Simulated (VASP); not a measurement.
**SrAl3: single point with PBE**

The system is SrAl3.

```xyz
4
Lattice="4.4735 -0.0480 -0.0467 -0.0480 4.5157 0.0200 -0.0467 0.0200 4.4693" Properties=species:S:1:pos:R:3 pbc="T T T"
Sr    0.2433    0.0930   -0.0720
Al   -0.2551    2.2774    2.2356
Al    2.0546    2.1589    0.1172
Al    2.3361   -0.0417    2.1619
```

This cell differs from its parent crystal: atoms moved at random and the cell strained at random.

```json
{"Program": "VASP 6.6.1", "Task": "single point", "Functional": "PBE", "Potentials or basis": "VASP PAW PBE potentials, release 64 (Sr_sv, Al)", "Cutoff": "520 eV", "k mesh": "8 × 8 × 8", "Occupations": "gaussian, width 0.05 eV", "Spin": "no spin polarisation"}
```

```yaml
Pressure: 1.6 GPa
Largest_force: 2.418 eV/Å
```

Forces on the atoms (eV/Å):
```
Sr  -2.058 -1.254  0.200
Al   0.188  0.308 -0.147
Al   1.447  0.953 -0.001
Al   0.423 -0.007 -0.052
```

Stress tensor (GPa, compression positive):
```
 2.10  2.67  1.64
 2.67  2.22 -0.31
 1.64 -0.31  0.54
```

Levels at points of the mesh, in eV from the Fermi level:
```tsv
k point	band 6	band 7	band 8	band 9	band 10	band 11	band 12	band 13
(0.00, 0.00, 0.00)	-2.40	-2.10	-1.03	-0.85	-0.79	2.21	2.54	2.97
(0.50, 0.00, 0.00)	-5.78	-1.12	-0.92	-0.73	-0.20	1.56	1.70	2.01
(0.00, 0.50, 0.00)	-5.87	-1.11	-0.88	-0.46	-0.04	1.54	1.61	1.89
(0.50, 0.50, 0.00)	-4.48	-4.26	-2.83	0.25	0.39	1.21	1.80	2.92
(0.00, 0.00, 0.50)	-5.74	-1.06	-0.94	-0.62	-0.40	1.56	1.80	1.89
(0.50, 0.00, 0.50)	-4.26	-4.18	-2.90	0.18	0.30	1.24	1.52	2.81
(0.00, 0.50, 0.50)	-4.46	-4.28	-2.82	0.19	0.41	1.06	1.99	2.82
(0.50, 0.50, 0.50)	-4.29	-4.15	-3.23	-1.47	-1.28	-1.22	2.62	5.29
```

Run time: 12 min on 1 thread of Oxide Virtual Turin-like Processor, on a shared host, peak memory 0.47 GiB.

Caveat: the cell differs from its parent crystal (atoms moved at random and the cell strained at random); forces of over 1 eV/Å act on the atoms, so gaps and moduli don't describe the material at rest.
